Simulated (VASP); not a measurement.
Write the native input for VASP 6.6.1 that does the following.

```
Task                   : single point
Functional             : PBE
Potentials or basis    : VASP PAW PBE potentials, release 64 (Sc_sv, As)
Cutoff                 : 520 eV
k mesh                 : 6 × 6 × 6
Occupations            : gaussian, width 0.1 eV
Spin                   : no spin polarisation
Dipole correction      : no
Further INCAR settings : ALGO = Normal; EDIFF = 1e-07; NBANDS = 27
```

The structure of Sc3As lies in POSCAR:

```
Sc3As
1.0
   -1.7958748777      2.3277753411      5.1305004379
    1.7958748777     -2.3277753411      5.1305004379
    1.7958748777      2.3277753411     -5.1305004379
Sc As
3 1
Direct
    0.2912271118      0.7912271118      0.5000000000
    0.7087728882      0.2087728882      0.5000000000
    0.0000000000      0.0000000000      0.0000000000
    0.5000000000      0.5000000000      0.0000000000
```

These files were run (other wordings do the same):

INCAR

```
PREC = Accurate ; ENCUT = 520
EDIFF = 1E-7 ; ISMEAR = 0
SIGMA = 0.1 ; LREAL = False
LASPH = True ; NELM = 100
ALGO = Normal ; ISIF = 2
LWAVE = False ; LCHARG = False
GGA = PE ; NBANDS = 27
```

KPOINTS

```
regular mesh
0
Gamma
  6 6 6
```

Potentials or basis: VASP PAW PBE potentials, release 64 (Sc_sv, As).

Command:

```bash
$ cat potpaw_PBE.64/Sc_sv/POTCAR potpaw_PBE.64/As/POTCAR > POTCAR
$ mpirun -np 1 vasp_std > vasp.out
```

Results of the run:

```
Pressure               : 0.1 GPa
Band gap on the k mesh : zero (bands 19 and 20 overlap by 0.71 eV)
```

It took 2.3 min on 1 thread of Intel(R) Xeon(R) Platinum 8488C (Sapphire Rapids) (shared host), peak memory 0.36 GiB.
